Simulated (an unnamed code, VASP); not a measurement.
## One calculation of Te2Mo, two programs

The input INCAR:

```
PREC = Accurate
ENCUT = 520
EDIFF = 1E-6
ISMEAR = -1
SIGMA = 0.05
LREAL = False
LASPH = True
NELM = 100
ALGO = Normal
ISIF = 2
LWAVE = False
LCHARG = True
GGA = PS
LELF = True
LVHAR = True
NBANDS = 35
```

File KPOINTS:

```
regular mesh
0
Gamma
  9 9 2
```

File POSCAR:

```
Te2Mo
1.0
    3.5415000168      0.0000000000      0.0000000000
   -1.7707500084      3.0670289820      0.0000000000
    0.0000000000      0.0000000000     14.0661430943
Te Mo
4 2
Direct
    0.6666666667      0.3333333333      0.3790000000
    0.3333333333      0.6666666667      0.8790000000
    0.6666666667      0.3333333333      0.1210000000
    0.3333333333      0.6666666667      0.6210000000
    0.6666666667      0.3333333333      0.7500000000
    0.3333333333      0.6666666667      0.2500000000
```

input.yaml

```yaml
crystal:
  lattice:
    - [3.5415000168, 0.0, 0.0]
    - [-1.7707500084, 3.067028982, 0.0]
    - [0.0, 0.0, 14.0661430943]
  atoms:
    - { symbol: Te, position: [0.6666666667, 0.3333333333, 0.379] }
    - { symbol: Te, position: [0.3333333333, 0.6666666667, 0.879] }
    - { symbol: Te, position: [0.6666666667, 0.3333333333, 0.121] }
    - { symbol: Te, position: [0.3333333333, 0.6666666667, 0.621] }
    - { symbol: Mo, position: [0.6666666667, 0.3333333333, 0.75] }
    - { symbol: Mo, position: [0.3333333333, 0.6666666667, 0.25] }
kpoints:
  mp_grid: { grid: [9, 9, 2] }
scf:
  occupations: { method: fermi_dirac, width: 0.05 }
hamiltonian:
  xc: pbesol
  pseudopotentials: { kind: all_electron, lapw: { basis_error: 0.001 } }
output:
  forces: true
  stress: true
  eigenvalues: true
```

Change from the starting cell: volume scaled by 1.02.

Alike in both runs: task single point; functional PBEsol; k mesh 9 × 9 × 2; occupations fermi-dirac, width 0.05 eV; no spin polarisation.

|  | VASP | unnamed code |
| --- | --- | --- |
| version | VASP 6.6.1 | unnamed code |
| potentials or method | VASP PAW PBE potentials, release 64 (Te, Mo_sv), cutoff 520 eV | all-electron LAPW, scalar-relativistic |

```csv
,VASP,unnamed code,unnamed code less VASP
gap on the k mesh at the Fermi level (eV),0.76,0.77,+0.007
least direct gap on the mesh (eV),1.01,1.01,+0.002
pressure (GPa),-2.9,-3.0,-0.06
"traceless stress, the component that is largest in VASP (GPa)",0.16,0.10,-0.063
rms of the force components (eV/Å),0.153,0.166,+0.0130
```

VASP's potentials were made for PBE, not for PBEsol. Atom by atom the forces differ by 0.013 eV/Å (rms over components). The unnamed code ran all-electron here, and VASP with PAW potentials.

Spin-orbit coupling is off throughout.

Run times:

- unnamed code: 25 s of wall time on 4 threads of an Arm Neoverse V1, started by `dft run input.yaml --threads 4 --pin off --max-ram 12288MiB --backend cpu --events-out ev --progress --plain --runs-dir out`.

Each time is that of a single run on a host shared with other jobs, which can slow it. A time includes anything else that the run computed. The unnamed code was a development build. These times show the scale of the cost.
